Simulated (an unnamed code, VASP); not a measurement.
# One calculation of MgF2, two programs

```xyz
6
Lattice="4.6152 0.0000 0.0000 0.0000 4.6152 0.0000 0.0000 0.0000 3.0478" Properties=species:S:1:pos:R:3 pbc="T T T"
Mg    2.3076    2.3076    1.5239
Mg    0.0000    0.0000    0.0000
F     3.2172    3.2172    0.0000
F     3.7056    0.9096    1.5239
F     1.3980    1.3980    0.0000
F     0.9096    3.7056    1.5239
```

Alike in both runs: functional r2SCAN; k mesh 7 × 7 × 11; occupations fermi-dirac, width 0.01 eV; no spin polarisation.

The unnamed code relaxed the structure, and its values are those at the end. VASP's run is a single point on that final structure, the one shown.

```csv
,VASP,unnamed code
version,VASP 6.6.1,unnamed code
potentials or method,"VASP PAW PBE potentials, release 64 (Mg, F)","plane-wave PAW, scalar-relativistic"
plane-wave cutoff (eV),660,500
valence electrons in the cell,32,48
```

|  | VASP | unnamed code | unnamed code less VASP |
| --- | --- | --- | --- |
| gap on the k mesh at the Fermi level (eV) | 8.05 | 8.08 | +0.037 |
| pressure (GPa) | -1.2 | 0.2 | +1.46 |
| rms of the force components (eV/Å) | 0.004 | 0.001 | -0.0032 |

VASP's potentials were made for PBE, not for r2SCAN. VASP's potentials hold 32 valence electrons a cell and the unnamed code's 48, so a difference there can come from the potentials and not from the codes. The unnamed code's warnings: stress scf threshold loose.

Time and hardware:

- unnamed code: 39 s of wall time on 1 thread of an Arm Neoverse V1, started by `dft run input.yaml --threads 1 --pin off --max-ram 3072MiB --backend cpu --events-out ev --progress --plain --runs-dir out`.

Each time is that of a single run on a host shared with other jobs, which can slow it. The unnamed code's time covers its whole relaxation, of 2 steps. The unnamed code was a development build. These times show the scale of the cost.
